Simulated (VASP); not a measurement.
# Mo (Im-3m) in VASP: notebook

The runs below take Mo through relaxation of cell and atoms, single point, with PBE.

Everything below comes from runs of VASP 6.6.1. Logs are shortened: lines on timing, memory, paths and dates and some standing lists are left out, and cuts for length are marked.

## (1) The cell of the first run

The structure is cubic, space group Im-3m (No. 229). Conventional cell: a = 3.022 Å, b = 3.022 Å, c = 3.022 Å, α = 90.00°, β = 90.00°, γ = 90.00°. Mo (site symmetry m-3m) has 14 Mo at 2.62 to 3.02 Å within 3.5 Å.

## (2) Relaxation of cell and atoms, PBE, target pressure 45 GPa, at which the enthalpy is minimised

INCAR

```
SYSTEM = Mo
PREC = Accurate
ENCUT = 600
EDIFF = 1E-6
ISMEAR = -1
SIGMA = 0.1
LREAL = .False.
LASPH = .True.
NELM = 80
ALGO = Normal
ISIF = 3
LWAVE = .False.
LCHARG = .False.
GGA = PE
IBRION = 2
NSW = 80
EDIFFG = -0.002
PSTRESS = 450.0
```

KPOINTS

```
regular mesh
0
Gamma
  20 20 20
  0 0 0
```

POSCAR

```
Mo
1.0
   -1.5110577626      1.5110577626      1.5110577626
    1.5110577626     -1.5110577626      1.5110577626
    1.5110577626      1.5110577626     -1.5110577626
Mo
1
Direct
    0.0000000000      0.0000000000      0.0000000000
```

Potentials or basis: VASP PAW PBE potentials, release 64 (Mo_sv).

On the command line:

```
$ cat potpaw_PBE.64/Mo_sv/POTCAR > POTCAR
$ mpirun -np 1 vasp_std > vasp.out
```

OUTCAR:

```text
SYSTEM = Mo
   PREC = Accurate
   ENCUT = 600
   EDIFF = 1E-6
   ISMEAR = -1
   LREAL = .False.
   LASPH = .True.
   NELM = 80
   ISIF = 3
   GGA = PE
   IBRION = 2
   NSW = 80
   EDIFFG = -0.002
   PSTRESS = 450.0

 ion  position               nearest neighbor table
   1  0.000  0.000  0.000-

  LATTYP: Found a body centered cubic cell.
 ALAT       =     3.0221155252

  Lattice vectors:

 A1 = (  -1.5110577626,   1.5110577626,   1.5110577626)
 A2 = (   1.5110577626,  -1.5110577626,   1.5110577626)
 A3 = (   1.5110577626,   1.5110577626,  -1.5110577626)

Analysis of symmetry for initial positions (statically):
=====================================================================
 Subroutine PRICEL returns:
 Original cell was already a primitive cell.

 Routine SETGRP: Setting up the symmetry group for a
 body centered cubic supercell.

 Subroutine GETGRP returns: Found 48 space group operations
 (whereof 48 operations were pure point group operations)
 out of a pool of 48 trial point group operations.

The static configuration has the point symmetry O_h .

Analysis of symmetry for dynamics (positions and initial velocities):
=====================================================================
 Subroutine PRICEL returns:
 Original cell was already a primitive cell.

 Routine SETGRP: Setting up the symmetry group for a
 body centered cubic supercell.

 Subroutine GETGRP returns: Found 48 space group operations
 (whereof 48 operations were pure point group operations)
 out of a pool of 48 trial point group operations.

The dynamic configuration has the point symmetry O_h .

 Subroutine INISYM returns: Found 48 space group operations
 (whereof 48 operations are pure point group operations),
 and found     1 'primitive' translations

----------------------------------------------------------------------------------------

                                     Primitive cell

  volume of cell :      13.8008

  direct lattice vectors                    reciprocal lattice vectors
    -1.511057763  1.511057763  1.511057763     0.000000000  0.330894035  0.330894035
     1.511057763 -1.511057763  1.511057763     0.330894035  0.000000000  0.330894035
     1.511057763  1.511057763 -1.511057763     0.330894035  0.330894035  0.000000000

  length of vectors
     2.617228818  2.617228818  2.617228818     0.467954832  0.467954832  0.467954832

  position of ions in fractional coordinates (direct lattice)
     0.000000000  0.000000000  0.000000000

[... 92 lines left out ...]
   IALGO  =     38    algorithm
   IMIX   =      4    mixing-type and parameters
     AMIX     =   0.40;   BMIX     =  1.00
     AMIX_MAG =   1.60;   BMIX_MAG =  1.00
  volume/ion in A,a.u.               =      13.80        93.13
  Fermi-wavevector in a.u.,A,eV,Ry     =   1.644939  3.108484 36.814972  2.705824
  Thomas-Fermi vector in A             =   2.734820
   LORBIT       =      0    0 simple, 1 ext, 2 COOP (PROOUT), +10 PAW based schemes
   GGA     = PE    functional components
   LHFCALC =     F    Hartree Fock is set to
   AEXX    =    0.0000 exact exchange contribution
   IVDW    =     0    specifies the selected vdW correction
   LEPSILON=     F    determine dielectric tensor
   LRPA    =     F    only Hartree local field effects (RPA)
 conjugate gradient relaxation of ions
 non-spin polarized calculation
  energy-cutoff  :      600.00
  volume of cell :       13.80
 maximum number of plane-waves:       474
 NGX is ok and might be reduce to    24

--------------------------------------- Ionic step        1  -------------------------------------------

 number of electron      14.0000002 magnetization

 Free energy of the ion-electron system (eV)
  ---------------------------------------------------
  ext. energy  EPLUGINS =         0.00000000
  ---------------------------------------------------
  free energy    TOTEN  =       -10.68123157 eV

  energy without entropy =      -10.66110578  energy(sigma->0) =      -10.67116867

------------------------ aborting loop because EDIFF is reached ----------------------------------------

  FORCE on cell =-STRESS in cart. coord.  units (eV):
  Direction    XX          YY          ZZ          XY          YZ          ZX
  --------------------------------------------------------------------------------------
  -------------------------------------------------------------------------------------
  Total        4.0505959      4.0505959      4.0505959      0.0000000      0.0000000     -0.0000000
  in kB      470.2473027    470.2473027    470.2473027      0.0000000      0.0000000     -0.0000000
  external PRESSURE =      20.2473027 kB  Pullay stress =     450.0000000 kB
[... 61 lines left out ...]
--------------------------------------- Ionic step        3  -------------------------------------------

 number of electron      14.0000002 magnetization

 Free energy of the ion-electron system (eV)
  ---------------------------------------------------
  ext. energy  EPLUGINS =         0.00000000
  ---------------------------------------------------
  free energy    TOTEN  =       -10.69977866 eV

  energy without entropy =      -10.67964291  energy(sigma->0) =      -10.68971079

 E-fermi :  14.6636     XC(G=0): -14.0793

 val. band max:       14.6618251932   @ k =  -0.1500   0.1500   0.1000
 cond. band min:      14.6693579988   @ k =   0.3500   0.0500  -0.0000
 fundamental gap:      0.0075328057
 Fermi energy:        14.6636092291

 k-point     1 :       0.0000    0.0000    0.0000
  band No.  band energies     occupation
      1     -46.7119      2.00000
      2     -19.6401      2.00000
      3     -19.6401      2.00000
      4     -19.6401      2.00000
      5       7.0421      2.00000
      6      13.0036      2.00000
      7      13.0036      2.00000
      8      13.0036      2.00000
      9      16.4994      0.00000
     10      16.4994      0.00000
     11      29.6013      0.00000
[... 309 lines left out ...]
 k-point    24 :       0.2500    0.1000    0.0000
  band No.  band energies     occupation
      1     -46.4193      2.00000
      2     -21.0221      2.00000
      3     -20.0884      2.00000
      4     -19.7257      2.00000
      5       9.4921      2.00000
      6      11.3614      2.00000
      7      12.8924      2.00000
      8      15.7829      0.00003
      9      17.1419      0.00000
     10      17.6956      0.00000
     11      29.5616      0.00000

 [... further k-points ...]

------------------------ aborting loop because EDIFF is reached ----------------------------------------

  FORCE on cell =-STRESS in cart. coord.  units (eV):
  Direction    XX          YY          ZZ          XY          YZ          ZX
  --------------------------------------------------------------------------------------
  -------------------------------------------------------------------------------------
  Total        3.8937014      3.8937014      3.8937014     -0.0000000      0.0000000      0.0000000
  in kB      449.9265000    449.9265000    449.9265000     -0.0000000      0.0000000      0.0000000
  external PRESSURE =      -0.0735000 kB  Pullay stress =     450.0000000 kB
[... 20 lines left out ...]
  energy  without entropy=      -10.6796429082  energy(sigma->0) =      -10.68971079

  enthalpy is  TOTEN    =        -6.8054411730 eV   P V=        3.8943374910

 reached required accuracy - stopping structural energy minimisation
```

Run time: 30 s. Hardware: 1 thread of Intel Xeon 6975P-C (Granite Rapids), shared host; peak memory 0.18 GiB.

Results:

| Item | Value |
| --- | --- |
| Free energy | -10.6998 eV |
| Relaxed volume | 13.87 Å³/atom |
| Relaxed cell | a = 2.621 Å, b = 2.621 Å, c = 2.621 Å, α = 109.47°, β = 109.47°, γ = 109.47° |
| Space group after relaxing (to 0.1 Å) | Im-3m (No. 229) |
| Energy change on relaxing (the run minimises the enthalpy) | -18.5 meV/atom |
| Ionic steps | 3 |
| Pressure after relaxing | 45.0 GPa |
| Band gap on the k mesh | zero (bands 7 and 8 overlap by 6.33 eV) |

Step by step:
| step | energy change (eV) | largest force (eV/Å) | pressure (GPa) | volume (Å³) |
| --- | --- | --- | --- | --- |
| 1 | 0.0000 | 0.0000 | 47.02 | 13.80 |
| 2 | -0.0913 | 0.0000 | 36.46 | 14.15 |
| 3 | -0.0185 | 0.0000 | 44.99 | 13.87 |

Final structure:
```
Mo
1.0
    -1.51341    1.51341    1.51341
     1.51341   -1.51341    1.51341
     1.51341    1.51341   -1.51341
Mo
1
Direct
  0.00000 0.00000 0.00000
```

Caveat: the cell is relaxed towards a set pressure, so the run minimises the enthalpy, not the energy.

## (3) Single point, PBE

This run uses another cell than the first one, of 15.78 Å³/atom.

INCAR

```
SYSTEM = Mo
PREC     = Accurate       ! precision mode
ENCUT    = 500            ! plane-wave cutoff, eV
EDIFF    = 1E-6           ! SCF threshold, eV
ISMEAR   = 0              ! smearing method
SIGMA    = 0.1            ! smearing width, eV
LREAL    = .FALSE.        ! projectors in reciprocal space
LASPH    = .TRUE.         ! aspherical terms in the spheres
NELM     = 120            ! most SCF steps
ALGO     = Normal         ! electronic algorithm
ISIF     = 2              ! what is computed and relaxed
LWAVE    = .FALSE.        ! write WAVECAR
LCHARG   = .FALSE.        ! write CHGCAR
GGA      = PE             ! functional
ISYM     = 0            
NBANDS   = 13             ! bands
GGA_COMPAT= .FALSE.
```

KPOINTS

```
Automatic mesh
0
G
  13 8 26
  0 0 0
```

POSCAR

```
Mo
1.0
    2.7370225068      0.0000000000      0.0000000000
    0.0000000000      4.4695390375      0.0000000000
    0.9123408356      2.2347695188      1.2902447832
Mo
1
Direct
    0.0000000000      0.0000000000      0.0000000000
```

Potentials or basis: VASP PAW PBE potentials, release 64 (Mo_sv).

On the command line:

```
$ cat potpaw_PBE.64/Mo_sv/POTCAR > POTCAR
$ mpirun -np 1 vasp_std > vasp.out
```

It took 3.8 min on 1 thread of Intel Xeon (Emerald Rapids), shared host; peak memory 0.36 GiB.

It converged, with:

- Free energy: -10.9383 eV
- Pressure: 0.7 GPa
- Band gap on the k mesh: zero (bands 7 and 8 overlap by 5.01 eV)

Levels at points of the mesh, in eV from the Fermi level:
| k point | band 4 | band 5 | band 6 | band 7 | band 8 | band 9 | band 10 | band 11 |
| --- | --- | --- | --- | --- | --- | --- | --- | --- |
| (0.00, 0.00, 0.00) | -34.60 | -7.23 | -1.38 | -1.38 | -1.37 | 1.61 | 1.62 | 14.79 |
| (0.00, 0.50, 0.00) | -34.61 | -5.30 | -3.39 | 1.56 | 1.64 | 2.26 | 4.64 | 11.47 |
| (0.00, 0.00, 0.50) | -34.61 | -5.29 | -3.39 | 1.56 | 1.64 | 2.26 | 4.65 | 11.47 |
| (0.00, 0.50, 0.50) | -34.62 | -5.29 | -3.39 | 1.56 | 1.63 | 2.26 | 4.65 | 11.47 |
